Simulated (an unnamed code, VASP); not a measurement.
Se: VASP beside the unnamed code

The input INCAR:

```
PREC = Accurate
ENCUT = 520
EDIFF = 1E-6
ISMEAR = 0
SIGMA = 0.1
LREAL = F
LASPH = T
NELM = 80
ALGO = Normal
ISIF = 2
LWAVE = F
LCHARG = F
GGA = PE
IVDW = 12
NBANDS = 16
```

The input KPOINTS:

```
regular mesh
0
Gamma
  6 6 4
```

POSCAR

```
Se
1.0
    4.5048207000      0.0000000000      0.0000000000
   -2.2524103500      3.9012891700      0.0000000000
    0.0000000000      0.0000000000      4.9787963200
Se
3
Direct
    0.2178929800      0.0000000000      0.3333333300
    0.0000000000      0.2178929800      0.6666666700
    0.7821070200      0.7821070200      0.0000000000
```

Input for the unnamed code:

```yaml
crystal:
  lattice:
    - [4.5048207, 0.0, 0.0]
    - [-2.25241035, 3.90128917, 0.0]
    - [0.0, 0.0, 4.97879632]
  atoms:
    - { symbol: Se, position: [0.21789298, 0.0, 0.33333333] }
    - { symbol: Se, position: [0.0, 0.21789298, 0.66666667] }
    - { symbol: Se, position: [0.78210702, 0.78210702, 0.0] }
basis:
  ecutwfc: 420
kpoints:
  mp_grid: { grid: [6, 6, 4] }
hamiltonian:
  xc: pbe
  dispersion: d3bj
  pseudopotentials: { kind: paw, paw: { folder: soft_1 } }
scf:
  occupations: { method: gaussian, width: 0.1 }
output:
  forces: true
  stress: true
  eigenvalues: true
```

Alike in both runs: task single point; functional PBE; dispersion D3(BJ); k mesh 6 × 6 × 4; occupations gaussian, width 0.1 eV; no spin polarisation.

|  | VASP | unnamed code |
| --- | --- | --- |
| version | VASP 6.6.1 | unnamed code |
| potentials or method | VASP PAW PBE potentials, release 64 (Se) | scalar-relativistic, plane waves, PAW |
| plane-wave cutoff (eV) | 520 | 420 |
| valence electrons in the cell | 18 | 48 |

The unnamed code gave:

```
gap on the k mesh at the Fermi level (eV)                     : 1.10
least direct gap on the mesh (eV)                             : 1.35
pressure (GPa)                                                : -0.4
traceless stress, the component that is largest in VASP (GPa) : 0.76
rms of the force components (eV/Å)                            : 0.179
```

Problem. What did VASP give for the same quantities?

Solution. gap on the k mesh at the Fermi level (eV): 1.09; least direct gap on the mesh (eV): 1.34; pressure (GPa): -0.2; traceless stress, the component that is largest in VASP (GPa): 0.80; rms of the force components (eV/Å): 0.198.

Atom by atom the forces differ by 0.019 eV/Å (rms over components). VASP's potentials hold 18 valence electrons a cell and the unnamed code's 48, so a difference there can come from the potentials and not from the codes.

Time and hardware:

- unnamed code: 3.3 s of wall time on 2 threads of an Intel Xeon at 2.6 GHz (Ice Lake), started by `dft run input.yaml --threads 2 --pin off --max-ram 6144MiB --backend cpu --events-out ev --progress --plain --runs-dir out`.

Each time is that of a single run on a shared host, so it is rough. A run may also have computed things that aren't shown. The unnamed code was a development build. These times show the scale of the cost.
